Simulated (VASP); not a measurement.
A run of VASP 6.6.1 is set up as follows.

INCAR

```
  ALGO = Normal
  EDIFF = 1E-6
  ENCUT = 500
  GGA = VW
  GGA_COMPAT = F
  ISIF = 2
  ISMEAR = -1
  LASPH = T
  LCHARG = F
  LREAL = F
  LWAVE = F
  NBANDS = 19
  NELM = 120
  PREC = Accurate
  SIGMA = 0.05
```

File KPOINTS:

```
k-points
0
Gamma
  9 9 5
```

Contents of POSCAR:

```
TiSe2
1.0
    3.4882103579      0.0000000000      0.0000000000
   -1.7441051790      3.0208787837      0.0000000000
    0.0000000000      0.0000000000      5.9228549177
Se Ti
2 1
Direct
    0.6666666667      0.3333333333      0.7448000000
    0.3333333333      0.6666666667      0.2552000000
    0.0000000000      0.0000000000      0.0000000000
```

Potentials or basis: VASP PAW PBE potentials, release 64 (Se, Ti_sv).

The run is started by

```sh
$ cat potpaw_PBE.64/Se/POTCAR potpaw_PBE.64/Ti_sv/POTCAR > POTCAR
$ mpirun -np 1 vasp_std > vasp.out
```

(1) Predict the pressure.

(2) What does it give for the largest force?

(3) Estimate the band gap on the k mesh.

Answers

(1) -1.3 GPa.

(2) 0.156 eV/Å.

(3) zero (bands 12 and 13 overlap by 0.65 eV).

Caveat: the PAW data sets were made with another functional, which shifts forces and pressure a little.

Time and hardware: the SVWN5 single point behind this (3 atoms in its input) took 32 s of wall time on one MPI rank of AMD EPYC 9R45 (Zen 5). The host was shared with other jobs.
